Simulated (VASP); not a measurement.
# EuI3 (Fm-3m) in VASP: a series of runs

EuI3 is run at these levels: PBE; tasks: single point.

Everything below comes from runs of VASP 6.6.1. Logs are shortened: lines on timing, memory, paths and dates and some standing lists are left out, and cuts for length are marked.

### Step 1. The cell of the first run

The structure is cubic, space group Fm-3m (No. 225). The conventional cell has a = 8.336 Å, b = 8.336 Å, c = 8.336 Å, α = 90.00°, β = 90.00°, γ = 90.00°. Eu (site symmetry m-3m) has 14 I at 3.61 to 4.17 Å within 4.7 Å. I (site symmetry m-3m) has 8 I at 3.61 Å and 6 Eu at 4.17 Å within 4.7 Å. Within 4.7 Å of I (site symmetry -43m) lie 4 Eu at 3.61 Å and 10 I at 3.61 to 4.17 Å.

### Step 2. Single point, PBE

File INCAR:

```
  ALGO = Normal
  EDIFF = 1E-6
  ENCUT = 520
  GGA = PE
  ISIF = 2
  ISMEAR = 0
  LASPH = True
  LCHARG = False
  LREAL = False
  LWAVE = False
  NBANDS = 27
  NELM = 80
  PREC = Accurate
  SIGMA = 0.05
```

File KPOINTS:

```
k-points
0
Gamma
  8 8 8
```

File POSCAR:

```
EuI3
1.0
    0.0000000000      4.1678018751      4.1678018751
    4.1678018751      0.0000000000      4.1678018751
    4.1678018751      4.1678018751      0.0000000000
Eu I
1 3
Direct
    0.0000000000      0.0000000000      0.0000000000
    0.5000000000      0.5000000000      0.5000000000
    0.2500000000      0.2500000000      0.2500000000
    0.7500000000      0.7500000000      0.7500000000
```

Potentials or basis: VASP PAW PBE potentials, release 64 (Eu, I).

On the command line:

```sh
cat potpaw_PBE.64/Eu/POTCAR potpaw_PBE.64/I/POTCAR > POTCAR
mpirun -np 1 vasp_std > vasp.out
```

OUTCAR:

```text
EDIFF = 1E-6
   ENCUT = 520
   GGA = PE
   ISIF = 2
   ISMEAR = 0
   LASPH = True
   LREAL = False
   NELM = 80
   PREC = Accurate

 ion  position               nearest neighbor table
   1  0.000  0.000  0.000-
   2  0.500  0.500  0.500-
   3  0.250  0.250  0.250-
   4  0.750  0.750  0.750-

  LATTYP: Found a face centered cubic cell.
 ALAT       =     8.3356037502

  Lattice vectors:

 A1 = (   0.0000000000,   4.1678018751,   4.1678018751)
 A2 = (   4.1678018751,   0.0000000000,   4.1678018751)
 A3 = (   4.1678018751,   4.1678018751,   0.0000000000)

Analysis of symmetry for initial positions (statically):
=====================================================================
 Subroutine PRICEL returns:
 Original cell was already a primitive cell.

 Routine SETGRP: Setting up the symmetry group for a
 face centered cubic supercell.

 Subroutine GETGRP returns: Found 48 space group operations
 (whereof 48 operations were pure point group operations)
 out of a pool of 48 trial point group operations.

The static configuration has the point symmetry O_h .

Analysis of symmetry for dynamics (positions and initial velocities):
=====================================================================
 Subroutine PRICEL returns:
 Original cell was already a primitive cell.

 Routine SETGRP: Setting up the symmetry group for a
 face centered cubic supercell.

 Subroutine GETGRP returns: Found 48 space group operations
 (whereof 48 operations were pure point group operations)
 out of a pool of 48 trial point group operations.

The dynamic configuration has the point symmetry O_h .

 Subroutine INISYM returns: Found 48 space group operations
 (whereof 48 operations are pure point group operations),
 and found     1 'primitive' translations

----------------------------------------------------------------------------------------

                                     Primitive cell

  volume of cell :     144.7942

  direct lattice vectors                    reciprocal lattice vectors
     0.000000000  4.167801875  4.167801875    -0.119967315  0.119967315  0.119967315
     4.167801875  0.000000000  4.167801875     0.119967315 -0.119967315  0.119967315
     4.167801875  4.167801875  0.000000000     0.119967315  0.119967315 -0.119967315

  length of vectors
[... 76 lines left out ...]
 SYSTEM =  unknown system
   PREC   = accura    normal or accurate (medium, high low for compatibility)
   ISTART =      0    job   : 0-new  1-cont  2-samecut
   ICHARG =      2    charge: 1-file 2-atom 10-const
   ISPIN  =      1    spin polarized calculation?
   LNONCOLLINEAR =      F non collinear calculations
   LSORBIT =      F    spin-orbit coupling
   LASPH  =      T    aspherical Exc in radial PAW
   ENCUT  =  520.0 eV  38.22 Ry    6.18 a.u.  10.96 10.96 10.96*2*pi/ulx,y,z
   NELM   =     80;   NELMIN=  2; NELMDL= -5     # of ELM steps
   EDIFF  = 0.1E-05   stopping-criterion for ELM
   LREAL  =      F    real-space projection
[... 7 lines left out ...]
   TEBEG  =    0.0;   TEEND  =   0.0 temperature during run
   PSTRESS=    0.0 pullay stress
   NELECT =      38.0000    total number of electrons
   NUPDOWN=      -1.0000    fix difference up-down
   EMIN   =  10.00;   EMAX   =-10.00  energy-range for DOS
   EFERMI =   0.00;   METHOD = LEGACY
   ISMEAR =     0;   SIGMA  =   0.05  broadening in eV -4-tet -1-fermi 0-gaus
   EFERMI_NEDOS =   21; number of points for ismear=-14 and -15
   IALGO  =     38    algorithm
   IMIX   =      4    mixing-type and parameters
     AMIX     =   0.40;   BMIX     =  1.00
     AMIX_MAG =   1.60;   BMIX_MAG =  1.00
  volume/ion in A,a.u.               =      36.20       244.28
  Fermi-wavevector in a.u.,A,eV,Ry     =   1.048139  1.980696 14.947303  1.098596
  Thomas-Fermi vector in A             =   2.183048
   LORBIT       =      0    0 simple, 1 ext, 2 COOP (PROOUT), +10 PAW based schemes
   GGA     = PE    functional components
   LHFCALC =     F    Hartree Fock is set to
   AEXX    =    0.0000 exact exchange contribution
   IVDW    =     0    specifies the selected vdW correction
   LEPSILON=     F    determine dielectric tensor
   LRPA    =     F    only Hartree local field effects (RPA)
 non-spin polarized calculation
 Gauss-broadening in eV      SIGMA  =   0.05
  energy-cutoff  :      520.00
  volume of cell :      144.79
 maximum number of plane-waves:      3928
 NGX is ok and might be reduce to    48

 number of electron      38.0000003 magnetization

 Free energy of the ion-electron system (eV)
  ---------------------------------------------------
  ext. energy  EPLUGINS =         0.00000000
  ---------------------------------------------------
  free energy    TOTEN  =       -12.25323494 eV

  energy without entropy =      -12.22773402  energy(sigma->0) =      -12.24048448

 E-fermi :   3.8612     XC(G=0):  -9.0231

 val. band max:        3.8018246330   @ k =   0.5000   0.5000   0.0000
 cond. band min:       3.9005227783   @ k =   0.5000   0.0000   0.0000
 fundamental gap:      0.0986981453
 Fermi energy:         3.8612376775

 k-point     1 :       0.0000    0.0000    0.0000
  band No.  band energies     occupation
      1     -37.3241      2.00000
      2     -16.1788      2.00000
      3     -16.1788      2.00000
      4     -16.1788      2.00000
      5      -8.9670      2.00000
      6      -7.7815      2.00000
[... 709 lines left out ...]
     26       7.2131      0.00000
     27       7.5880      0.00000

 [... further k-points ...]

------------------------ aborting loop because EDIFF is reached ----------------------------------------

  FORCE on cell =-STRESS in cart. coord.  units (eV):
  Direction    XX          YY          ZZ          XY          YZ          ZX
  --------------------------------------------------------------------------------------
  -------------------------------------------------------------------------------------
  Total       -1.3683640     -1.3683640     -1.3683640      0.0000000      0.0000000     -0.0000000
  in kB      -15.1412251    -15.1412251    -15.1412251      0.0000000      0.0000000     -0.0000000
  external PRESSURE =     -15.1412251 kB  Pullay stress =       0.0000000 kB

 VOLUME and BASIS-vectors are now :
 -----------------------------------------------------------------------------
  energy-cutoff  :      520.00
  volume of cell :      144.79
      direct lattice vectors                 reciprocal lattice vectors
     0.000000000  4.167801875  4.167801875    -0.119967315  0.119967315  0.119967315
     4.167801875  0.000000000  4.167801875     0.119967315 -0.119967315  0.119967315
     4.167801875  4.167801875  0.000000000     0.119967315  0.119967315 -0.119967315

 POSITION                                       TOTAL-FORCE (eV/Angst)
 -----------------------------------------------------------------------------------
      0.00000      0.00000      0.00000         0.000000     -0.000000     -0.000000
      4.16780      4.16780      4.16780         0.000000     -0.000000     -0.000000
      2.08390      2.08390      2.08390         0.000000      0.000000      0.000000
      6.25170      6.25170      6.25170        -0.000000     -0.000000     -0.000000
 -----------------------------------------------------------------------------------
    total drift:                               -0.000000     -0.000000     -0.000000

  FREE ENERGIE OF THE ION-ELECTRON SYSTEM (eV)
  ---------------------------------------------------
  free  energy   TOTEN  =       -12.2532349375 eV

  energy  without entropy=      -12.2277340202  energy(sigma->0) =      -12.24048448
```

It took 11 min on 1 thread of Intel Xeon 8259CL, shared host; peak memory 0.4 GiB.

Results:

- Free energy: -12.2532 eV
- Pressure: -1.5 GPa
- Band gap on the k mesh: 0.10 eV (least direct gap 0.10 eV)

Caveat: spin-orbit coupling is left out, which moves the levels of the heavy elements; semilocal functionals describe open f shells poorly, which spoils levels, moments and volumes. A k mesh can miss the band edges.

### Step 3. Single point, PBE, collinear spin, ferromagnetic start (36.20 Å³/atom)

File INCAR:

```
SYSTEM = EuI3
PREC     = Accurate       ! precision mode
ENCUT    = 520            ! plane-wave cutoff, eV
EDIFF    = 1E-6           ! SCF threshold, eV
ISMEAR   = 0              ! smearing method
SIGMA    = 0.05           ! smearing width, eV
LREAL    = .FALSE.        ! projectors in reciprocal space
LASPH    = .TRUE.         ! aspherical terms in the spheres
NELM     = 150            ! most SCF steps
ALGO     = Normal         ! electronic algorithm
ISIF     = 2              ! what is computed and relaxed
LWAVE    = .FALSE.        ! write WAVECAR
LCHARG   = .FALSE.        ! write CHGCAR
ISPIN    = 2              ! spin polarisation
MAGMOM   = 7.44 0 0 0     ! initial moments
LORBIT   = 11             ! projections on sites
LMAXMIX  = 6              ! l up to which the mixer works
GGA      = PE             ! functional
NBANDS   = 31             ! bands
```

File KPOINTS:

```
regular mesh
0
G
  8 8 8
  0 0 0
```

POSCAR is that of step 2.

Potentials or basis: VASP PAW PBE potentials, release 64 (Eu, I).

On the command line:

```sh
cat potpaw_PBE.64/Eu/POTCAR potpaw_PBE.64/I/POTCAR > POTCAR
mpirun -np 1 vasp_std > vasp.out
```

It took 15 min on 1 thread of Intel Xeon 8259CL, shared host; peak memory 0.55 GiB.

It converged, with:

| Quantity | Value |
| --- | --- |
| Free energy | -19.5186 eV |
| Pressure | -0.1 GPa |
| Band gap on the k mesh | zero (filled and empty bands overlap) |
| Net moment | 6.01 μB per cell |
| Site moments | Eu +6.53; I -0.30, -0.14 (each value once) μB |
| Valence electrons inside the program's atomic spheres | Eu 14.58; I 4.27, 4.29 (each value once) |

Levels at points of the mesh, in eV from the Fermi level:
Spin up:
```csv
k point,band 18,band 19,band 20,band 21,band 22,band 23,band 24,band 25,band 26,band 27
"(0.00, 0.00, 0.00)",-0.32,-0.32,-0.23,-0.16,-0.16,-0.16,2.19,2.19,2.63,4.60
"(0.50, 0.00, 0.00)",-0.30,-0.27,-0.25,-0.25,-0.19,0.01,3.30,3.60,3.60,4.23
"(0.50, 0.50, 0.00)",-0.31,-0.31,-0.25,-0.05,0.32,0.32,2.33,2.91,3.04,3.62
```
Spin down:
```
           k point  band 12  band 13  band 14  band 15  band 16  band 17  band 18  band 19  band 20  band 21
(0.00, 0.00, 0.00)    -2.52    -2.52    -0.46    -0.46    -0.46     2.66     2.66     3.05     4.41     4.51
(0.50, 0.00, 0.00)    -2.12    -1.78    -0.44    -0.44    -0.22     3.98     4.38     4.38     4.38     4.44
(0.50, 0.50, 0.00)    -1.28    -1.28    -0.86    -0.02    -0.02     2.79     3.61     3.65     4.31     4.32
```

Caveat: spin-orbit coupling is left out, which moves the levels of the heavy elements; semilocal functionals describe open f shells poorly, which spoils levels, moments and volumes. The state reached can hang on the start; a lower one may exist.

### Step 4. Single point, PBE, collinear spin, ferromagnetic start

File INCAR:

```
PREC = Accurate
ENCUT = 520
EDIFF = 1E-6
ISMEAR = 0
SIGMA = 0.05
LREAL = False
LASPH = True
NELM = 150
ALGO = Normal
ISIF = 2
LWAVE = False
LCHARG = True
ISPIN = 2
MAGMOM = 0.5 0 0 0
LORBIT = 11
LMAXMIX = 6
GGA = PE
LELF = True
LVHAR = True
NBANDS = 31
```

File KPOINTS:

```
regular mesh
0
Gamma
  8 8 8
```

POSCAR is that of step 3.

Potentials or basis: VASP PAW PBE potentials, release 64 (Eu, I).

On the command line:

```sh
cat potpaw_PBE.64/Eu/POTCAR potpaw_PBE.64/I/POTCAR > POTCAR
mpirun -np 1 vasp_std > vasp.out
```

OUTCAR:

```text
PREC = Accurate
   ENCUT = 520
   EDIFF = 1E-6
   ISMEAR = 0
   LREAL = False
   LASPH = True
   NELM = 150
   ISIF = 2
   ISPIN = 2
   LORBIT = 11
   GGA = PE

 ion  position               nearest neighbor table
   1  0.000  0.000  0.000-
   2  0.500  0.500  0.500-
   3  0.250  0.250  0.250-
   4  0.750  0.750  0.750-

  LATTYP: Found a face centered cubic cell.
 ALAT       =     8.3356037502

  Lattice vectors:

 A1 = (   0.0000000000,   4.1678018751,   4.1678018751)
 A2 = (   4.1678018751,   0.0000000000,   4.1678018751)
 A3 = (   4.1678018751,   4.1678018751,   0.0000000000)

Analysis of symmetry for initial positions (statically):
=====================================================================
 Subroutine PRICEL returns:
 Original cell was already a primitive cell.

[... 1836 lines left out ...]

  FORCE on cell =-STRESS in cart. coord.  units (eV):
  Direction    XX          YY          ZZ          XY          YZ          ZX
  --------------------------------------------------------------------------------------
  -------------------------------------------------------------------------------------
  Total       -0.1114177     -0.1114177     -0.1114177      0.0000000      0.0000000      0.0000000
  in kB       -1.2328597     -1.2328597     -1.2328597      0.0000000      0.0000000      0.0000000
  external PRESSURE =      -1.2328597 kB  Pullay stress =       0.0000000 kB

 VOLUME and BASIS-vectors are now :
 -----------------------------------------------------------------------------
  energy-cutoff  :      520.00
  volume of cell :      144.79
      direct lattice vectors                 reciprocal lattice vectors
     0.000000000  4.167801875  4.167801875    -0.119967315  0.119967315  0.119967315
     4.167801875  0.000000000  4.167801875     0.119967315 -0.119967315  0.119967315
     4.167801875  4.167801875  0.000000000     0.119967315  0.119967315 -0.119967315

 POSITION                                       TOTAL-FORCE (eV/Angst)
 -----------------------------------------------------------------------------------
      0.00000      0.00000      0.00000         0.000000     -0.000000      0.000000
      4.16780      4.16780      4.16780         0.000000     -0.000000      0.000000
      2.08390      2.08390      2.08390        -0.000000     -0.000000     -0.000000
      6.25170      6.25170      6.25170         0.000000      0.000000     -0.000000
 -----------------------------------------------------------------------------------
    total drift:                               -0.000000     -0.000000     -0.000000

  FREE ENERGIE OF THE ION-ELECTRON SYSTEM (eV)
  ---------------------------------------------------
  free  energy   TOTEN  =       -19.5185540687 eV

  energy  without entropy=      -19.5112613058  energy(sigma->0) =      -19.51490769

 total charge

# of ion       s       p       d       f       tot
--------------------------------------------------
    1        2.018   5.735   0.183   6.646  14.583
    2        1.531   2.718   0.018   0.000   4.267
    3        1.517   2.751   0.019   0.000   4.288
    4        1.517   2.751   0.019   0.000   4.288
--------------------------------------------------
tot          6.583  13.956   0.239   6.646  27.425

 magnetization (x)

# of ion       s       p       d       f       tot
--------------------------------------------------
    1       -0.015  -0.120   0.039   6.627   6.531
    2       -0.009  -0.293  -0.000   0.000  -0.302
    3       -0.004  -0.133  -0.000   0.000  -0.138
    4       -0.004  -0.133  -0.000   0.000  -0.138
--------------------------------------------------
tot         -0.033  -0.679   0.038   6.627   5.953
```

OSZICAR:

```text
N       E                     dE             d eps       ncg     rms          rms(c)
DAV:   1     0.255897580370E+03    0.25590E+03   -0.13856E+04  5217   0.358E+03
DAV:   2     0.281202246998E+02   -0.22778E+03   -0.21379E+03  5640   0.549E+02
DAV:   3    -0.963386950958E+01   -0.37754E+02   -0.36666E+02  5474   0.112E+02
[... 16 lines left out ...]
DAV:  20    -0.195150813375E+02   -0.39699E-02   -0.19374E-03  6096   0.588E-01    0.127E+00
DAV:  21    -0.195176732399E+02   -0.25919E-02   -0.15876E-03  5753   0.600E-01    0.573E-01
DAV:  22    -0.195185476232E+02   -0.87438E-03   -0.13181E-03  6480   0.558E-01    0.161E-01
DAV:  23    -0.195185517488E+02   -0.41256E-05   -0.15653E-04  6453   0.138E-01    0.879E-02
DAV:  24    -0.195185540352E+02   -0.22864E-05   -0.22722E-05  5868   0.402E-02    0.756E-02
DAV:  25    -0.195185540687E+02   -0.33460E-07   -0.30055E-06  4314   0.141E-02
   1 F= -.19518554E+02 E0= -.19514908E+02  d E =-.729276E-02  mag=     6.0106
```

stdout:

```text
POSCAR found type information on POSCAR EuI
 POSCAR found :  2 types and       4 ions
 scaLAPACK will be used
 LDA part: xc-table for (Slater+PW92), standard interpolation
 POSCAR, INCAR and KPOINTS ok, starting setup
 FFT: planning ... GRIDC
 FFT: planning ... GRID_SOFT
 FFT: planning ... GRID
 WAVECAR not read
 entering main loop
```

Wall time 18 min (1 thread of Intel Xeon 8259CL, shared host); peak memory 0.55 GiB.

What came out:

```
Free energy                                           : -19.5186 eV
Pressure                                              : -0.1 GPa
Band gap on the k mesh                                : zero (filled and empty bands overlap)
Net moment                                            : 6.01 μB per cell
Site moments                                          : Eu +6.53; I -0.30, -0.14 (each value once) μB
Valence electrons inside the program's atomic spheres : Eu 14.58; I 4.27, 4.29 (each value once)
```

Caveat: spin-orbit coupling is left out, which moves the levels of the heavy elements; semilocal functionals describe open f shells poorly, which spoils levels, moments and volumes. The state reached can hang on the start; a lower one may exist.
